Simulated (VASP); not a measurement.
## Gd: single point with PBEsol+U

Crystal: Gd.

```xyz
2
Lattice="0.0000 2.5858 -2.5858 0.0000 2.5858 2.5858 5.1716 0.0000 0.0000" Properties=species:S:1:pos:R:3 pbc="T T T"
Gd    0.0000    0.0000    0.0000
Gd    2.5858    2.5858    0.0000
```

This isn't the form of Gd at room conditions, which is hcp.

| Quantity | Value |
| --- | --- |
| Program | VASP 6.6.1 |
| Task | single point |
| Functional | PBEsol |
| Potentials or basis | VASP PAW PBE potentials, release 64 (Gd) |
| Cutoff | 600 eV |
| k mesh | 6 × 6 × 4 |
| Occupations | gaussian, width 0.1 eV |
| Spin | collinear spin, antiferromagnetic start |
| Starting moments | [7.0, -7.0] μB |
| Hubbard terms | Gd f U = 6.0 eV |

- Pressure: -3.6 GPa
- Band gap on the k mesh: zero (filled and empty bands overlap)
- Net moment: 0.00 μB per cell
- Site moments: Gd +7.03, -7.03 μB
- Valence electrons inside the program's atomic spheres: Gd 15.14

Stress tensor (GPa, compression positive):
```
-3.48  0.00  0.00
 0.00 -3.60  0.00
 0.00  0.00 -3.60
```

Levels at points of the mesh, in eV from the Fermi level:
Spin up:
```tsv
k point	band 14	band 15	band 16	band 17	band 18	band 19	band 20	band 21	band 22	band 23
(0.00, 0.00, 0.00)	-8.01	-8.01	-4.67	-1.82	-1.03	1.70	1.70	1.89	2.37	3.02
(0.50, 0.00, 0.00)	-8.01	-7.99	-1.58	-1.33	0.12	0.26	0.62	0.98	2.04	2.62
(0.50, 0.50, 0.00)	-8.02	-8.00	-1.94	-1.71	-0.99	-0.99	2.37	2.37	3.05	3.12
(0.00, 0.00, 0.50)	-8.01	-8.01	-3.00	-2.57	-0.40	0.62	1.28	2.12	2.39	2.39
(0.50, 0.00, 0.50)	-8.01	-7.99	-2.16	-1.95	0.91	1.23	1.26	1.43	1.64	1.96
(0.50, 0.50, 0.50)	-8.02	-8.00	-0.96	-0.47	0.17	0.17	0.52	0.52	1.83	2.96
```
Spin down:
| k point | band 15 | band 16 | band 17 | band 18 | band 19 | band 20 | band 21 | band 22 |
| --- | --- | --- | --- | --- | --- | --- | --- | --- |
| (0.00, 0.00, 0.00) | -8.01 | -4.67 | -1.82 | -1.03 | 1.70 | 1.70 | 1.89 | 2.37 |
| (0.50, 0.00, 0.00) | -7.99 | -1.58 | -1.33 | 0.12 | 0.26 | 0.62 | 0.98 | 2.04 |
| (0.50, 0.50, 0.00) | -8.00 | -1.94 | -1.71 | -0.99 | -0.99 | 2.37 | 2.37 | 3.05 |
| (0.00, 0.00, 0.50) | -8.01 | -3.00 | -2.57 | -0.40 | 0.62 | 1.28 | 2.12 | 2.39 |
| (0.50, 0.00, 0.50) | -7.99 | -2.16 | -1.95 | 0.91 | 1.23 | 1.26 | 1.43 | 1.64 |
| (0.50, 0.50, 0.50) | -8.00 | -0.96 | -0.47 | 0.17 | 0.17 | 0.52 | 0.52 | 1.83 |

Eigenvalues of the final occupation matrices:
```tsv
site	spin	trace	eigenvalues
site 1 f	1	6.93	0.99 0.99 0.99 0.99 0.99 0.99 0.99
site 1 f	2	0.01	0.00 0.00 0.00 0.00 0.00 0.00 0.00
site 2 f	1	0.01	0.00 0.00 0.00 0.00 0.00 0.00 0.00
site 2 f	2	6.93	0.99 0.99 0.99 0.99 0.99 0.99 0.99
```

It took 4.6 min on 1 thread of Intel(R) Xeon(R) Processor (Emerald Rapids) (shared host), peak memory 0.29 GiB.

Caveat: the cell stands under tension; the antiferromagnetic order is the one typed at the start, and another may lie lower; the PAW data sets were made with another functional, which shifts forces and pressure a little; spin-orbit coupling is left out, which moves the levels of the heavy elements. The state reached can hang on the start; a lower one may exist.
